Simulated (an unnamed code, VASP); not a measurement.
# CdS in VASP and in the unnamed code

Contents of INCAR:

```
SYSTEM = CdS
ALGO = Normal
EDIFF = 1E-7
ENCUT = 520
GGA = PE
ISIF = 2
ISMEAR = 0
LASPH = .TRUE.
LCHARG = .TRUE.
LELF = .TRUE.
LREAL = .FALSE.
LVHAR = .TRUE.
LWAVE = .FALSE.
NBANDS = 26
NELM = 80
PREC = Accurate
SIGMA = 0.05
```

Contents of KPOINTS:

```
k-points
0
G
  12 12 6
  0 0 0
```

File POSCAR:

```
CdS
1.0
    4.1500000000      0.0000000000      0.0000000000
   -2.0750000000      3.5940054300      0.0000000000
    0.0000000000      0.0000000000      6.7370000000
Cd S
2 2
Direct
    0.3333333300      0.6666666700      0.0000000000
    0.6666666700      0.3333333300      0.5000000000
    0.3333333300      0.6666666700      0.3750000000
    0.6666666700      0.3333333300      0.8750000000
```

Input for the unnamed code:

```yaml
crystal:
  lattice:
    - [4.15, 0.0, 0.0]
    - [-2.075, 3.59400543, 0.0]
    - [0.0, 0.0, 6.737]
  atoms:
    - { symbol: Cd, position: [0.33333333, 0.66666667, 0.0] }
    - { symbol: Cd, position: [0.66666667, 0.33333333, 0.5] }
    - { symbol: S, position: [0.33333333, 0.66666667, 0.375] }
    - { symbol: S, position: [0.66666667, 0.33333333, 0.875] }
basis:
  ecutwfc: 420
kpoints:
  mp_grid: { grid: [12, 12, 6] }
hamiltonian:
  xc: pbe
scf:
  occupations: { method: gaussian, width: 0.05 }
output:
  forces: true
  eigenvalues: true
  eigenstates:
    nscf_kmesh: { grid: [30, 30, 16] }
    top_band: c6
    de_dk: true
    localisation: true
  stress: true
checkpoint:
  write: ck
  compress: false
  write_wavefunctions: false
  write_every: 100000
```

Alike in both runs: task single point; functional PBE; k mesh 12 × 12 × 6; occupations gaussian, width 0.05 eV; no spin polarisation.

|  | VASP | unnamed code |
| --- | --- | --- |
| version | VASP 6.6.1 | unnamed code |
| potentials or method | VASP PAW PBE potentials, release 64 (Cd, S) | scalar-relativistic, plane waves, PAW |
| plane-wave cutoff (eV) | 520 | 420 |
| valence electrons in the cell | 36 | 52 |

|  | VASP | unnamed code | unnamed code less VASP |
| --- | --- | --- | --- |
| gap on the k mesh at the Fermi level (eV) | 1.20 | 1.20 | -0.003 |
| pressure (GPa) | 2.4 | 2.1 | -0.35 |
| traceless stress, the component that is largest in VASP (GPa) | 0.44 | 0.43 | -0.015 |
| rms of the force components (eV/Å) | 0.040 | 0.039 | -0.0009 |

Atom by atom the forces differ by 0.001 eV/Å (rms over components). VASP's potentials hold 36 valence electrons a cell and the unnamed code's 52, so a difference there can come from the potentials and not from the codes.

Run times:

- unnamed code: 191 s of wall time on 1 thread of an Arm Neoverse V2, started by `dft run input.yaml --threads 1 --pin off --max-ram 3072MiB --backend cpu --events-out ev --progress --plain --runs-dir out`.

Each run was timed once on a host shared with other jobs, which can slow it. A time includes anything else that the run computed. The unnamed code was a development build. These times show the scale of the cost.
